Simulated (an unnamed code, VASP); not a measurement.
**Si2Ni in VASP and in the unnamed code**

Contents of INCAR:

```
PREC = Accurate
ENCUT = 520
EDIFF = 1E-6
ISMEAR = 0
SIGMA = 0.15
LREAL = False
LASPH = True
NELM = 80
ALGO = Normal
ISIF = 2
LWAVE = False
LCHARG = True
GGA = PE
LELF = True
LVHAR = True
NBANDS = 37
```

Contents of KPOINTS:

```
regular mesh
0
Gamma
  14 14 5
```

Contents of POSCAR:

```
Si2Ni
1.0
    2.7234129136     -2.7234129136      0.0000000000
    2.7234129136      0.0000000000     -2.7234129136
    6.6015263657      6.6015263657      6.6015263657
Si Ni
6 3
Direct
    0.6666666667      0.6666666667      0.3437995118
    1.0000000000      0.0000000000      0.0687709035
    0.3333333333      0.3333333333      0.6188281201
    0.6666666667      0.6666666667      0.7563424243
    1.0000000000      1.0000000000      0.4813138160
    0.3333333333      0.3333333333      0.2062852077
    0.0000000000      0.0000000000      0.6875852722
    0.3333333333      0.3333333333      0.4125566639
    0.6666666667      0.6666666667      0.1375280556
```

Input for the unnamed code:

```yaml
crystal:
  lattice:
    - [2.7234129136, -2.7234129136, 0.0]
    - [2.7234129136, 0.0, -2.7234129136]
    - [6.6015263657, 6.6015263657, 6.6015263657]
  atoms:
    - { symbol: Si, position: [0.6666666667, 0.6666666667, 0.3437995118] }
    - { symbol: Si, position: [1.0, 0.0, 0.0687709035] }
    - { symbol: Si, position: [0.3333333333, 0.3333333333, 0.6188281201] }
    - { symbol: Si, position: [0.6666666667, 0.6666666667, 0.7563424243] }
    - { symbol: Si, position: [1.0, 1.0, 0.481313816] }
    - { symbol: Si, position: [0.3333333333, 0.3333333333, 0.2062852077] }
    - { symbol: Ni, position: [0.0, 0.0, 0.6875852722] }
    - { symbol: Ni, position: [0.3333333333, 0.3333333333, 0.4125566639] }
    - { symbol: Ni, position: [0.6666666667, 0.6666666667, 0.1375280556] }
basis:
  ecutwfc: 420
kpoints:
  mp_grid: { grid: [14, 14, 5] }
hamiltonian:
  xc: pbe
scf:
  occupations: { method: gaussian, width: 0.15 }
output:
  forces: true
  stress: true
  eigenvalues: true
```

Alike in both runs: task single point; functional PBE; k mesh 14 × 14 × 5; occupations gaussian, width 0.15 eV; no spin polarisation.

```csv
,VASP,unnamed code
version,VASP 6.6.1,unnamed code
potentials or method,"VASP PAW PBE potentials, release 64 (Si, Ni)","scalar-relativistic, plane waves, PAW"
plane-wave cutoff (eV),520,420
valence electrons in the cell,54,78
```

The unnamed code gave:

| Item | Value |
| --- | --- |
| gap on the k mesh at the Fermi level (eV) | none |
| pressure (GPa) | -4.0 |
| traceless stress, the component that is largest in VASP (GPa) | 0.42 |
| rms of the force components (eV/Å) | 0.213 |

Task: Estimate VASP's values.

Result: gap on the k mesh at the Fermi level (eV): none; pressure (GPa): -3.9; traceless stress, the component that is largest in VASP (GPa): 0.41; rms of the force components (eV/Å): 0.211.

Atom by atom the forces differ by 0.004 eV/Å (rms over components). A gap of «none» marks a metal or a gap that the smearing closes. With one functional, cell and mesh, what is left measures potentials, basis and numerics. VASP's potentials hold 54 valence electrons a cell and the unnamed code's 78, so a difference there can come from the potentials and not from the codes.

Time and hardware:

- unnamed code: 31 s of wall time on 2 threads of an Arm Neoverse V1, started by `dft run input.yaml --threads 2 --pin off --max-ram 5120MiB --backend cpu --events-out ev --progress --plain --runs-dir out`.

Each time is that of a single run on a host shared with other jobs, which can slow it. A time includes anything else that the run computed. The unnamed code was a development build. These times show the scale of the cost.
